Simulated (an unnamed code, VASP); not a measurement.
CrF: VASP beside the unnamed code

File INCAR:

```
PREC = Accurate ; ENCUT = 600
EDIFF = 1E-6 ; ISMEAR = 0
SIGMA = 0.1 ; LREAL = False
LASPH = True ; NELM = 150
ALGO = Normal ; ISIF = 3
LWAVE = False ; LCHARG = False
ISPIN = 2 ; MAGMOM = 4.28 0.16
LORBIT = 11 ; LMAXMIX = 4
GGA = PE ; IBRION = 2
NSW = 90 ; EDIFFG = -0.04
```

Contents of KPOINTS:

```
regular mesh
0
Gamma
  6 6 6
```

File POSCAR:

```
CrF
1.0
    2.6126586116      0.0000000000      0.0000000000
    0.0000000000      2.6126586116      0.0000000000
    0.0000000000      0.0000000000      3.4244489659
Cr F
1 1
Direct
    0.5000000000      0.5000000000      0.5000000000
    0.0000000000      0.0000000000      0.0000000000
```

Input for the unnamed code:

```yaml
crystal:
  lattice:
    - [2.6126586116, 0.0, 0.0]
    - [0.0, 2.6126586116, 0.0]
    - [0.0, 0.0, 3.4244489659]
  atoms:
    - { symbol: Cr, position: [0.5, 0.5, 0.5], spin: 4.28 }
    - { symbol: F, position: [0.0, 0.0, 0.0], spin: 0.16 }
basis:
  ecutwfc: 420
kpoints:
  mp_grid: { grid: [6, 6, 6] }
hamiltonian:
  xc: pbe
scf:
  occupations: { method: gaussian, width: 0.1 }
  lower_state_search: "off"
output:
  forces: true
  stress: true
  eigenvalues: true
  populations: true
magnetization:
  spin_polarized: true
relax:
  adjacent_minimum: "off"
  f_tol: 0.04
  max_steps: 70
  cell: { stress_tol: 0.4 }
```

Alike in both runs: task relaxation of cell and atoms; functional PBE; k mesh 6 × 6 × 6; occupations gaussian, width 0.1 eV; collinear spin.

```csv
,VASP,unnamed code
version,VASP 6.6.1,unnamed code
potentials or method,"VASP PAW PBE potentials, release 64 (Cr_pv, F), cutoff 600 eV","scalar-relativistic, plane waves, PAW"
valence electrons in the cell,19,21
```

|  | VASP | unnamed code | unnamed code less VASP |
| --- | --- | --- | --- |
| gap on the k mesh at the Fermi level, each at its own relaxed structure (eV) | none | none | - |
| net moment per atom (μB) | 2.47 | 2.47 | 0.000 |
| size of the moment on the site where the two differ most (μB) | 4.29 | 4.12 | -0.175 |
| relaxed volume (Å³/atom) | 13.60 | 13.71 | +0.107 |
| relaxed cell length with the largest relative difference (Å) | 2.997 | 3.010 | +0.0124 |

Site moments also hang on the region over which each program counts them. A gap of «none» marks a metal or a gap that the smearing closes. VASP's potentials hold 19 valence electrons a cell and the unnamed code's 21, so a difference there can come from the potentials and not from the codes.

The k mesh is coarse, so the values compare programs but aren't converged. Noted on VASP's run: the volume moved by over 15 %.

Time and hardware:

- unnamed code: 24 s of wall time on 1 thread of an Arm Neoverse V1, started by `dft run input.yaml --threads 1 --pin off --max-ram 2560MiB --backend cpu --events-out ev --progress --plain --runs-dir out`.

Each time is that of a single run on a shared host, so it is rough. The unnamed code's time covers its whole relaxation, of 9 steps. The unnamed code was a development build. These times show the scale of the cost.
